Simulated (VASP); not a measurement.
Sr8Ti8NO23 (a cell with a defect), 40 atoms in the cell. The cell holds a defect, 40 atoms: a = 7.783 Å, b = 7.783 Å, c = 7.783 Å, α = 90.00°, β = 90.00°, γ = 90.00°. 

```yaml
Program: VASP 6.6.1
Task: single point
Functional: PBEsol
Potentials_or_basis: VASP PAW PBE potentials, release 64 (Sr_sv, Ti_sv, O, N)
Cutoff: 520 eV
k_mesh: 1 × 1 × 1
Occupations: fermi-dirac, width 0.05 eV
Spin: no spin polarisation
Dipole_correction: no
Charge: -1
Further_INCAR_settings: LREAL = Auto; ALGO = Normal; EDIFF = 1e-06; NBANDS = 186; NELECT = 320.0
```

Potentials or basis: VASP PAW PBE potentials, release 64 (Sr_sv, Ti_sv, O, N).

Launch:

```bash
$ cat potpaw_PBE.64/Sr_sv/POTCAR potpaw_PBE.64/Ti_sv/POTCAR potpaw_PBE.64/O/POTCAR potpaw_PBE.64/N/POTCAR > POTCAR
$ mpirun -np 1 vasp_gam > vasp.out
```

Hardware: 1 thread of Intel Xeon 8481C, on a shared host.

Task: How long does it take, and how much memory?

Result: Wall time 5.1 min on 1 thread of Intel Xeon 8481C, on a shared host, peak memory 0.5 GiB. Counts: scf iterations 18, k points 1.
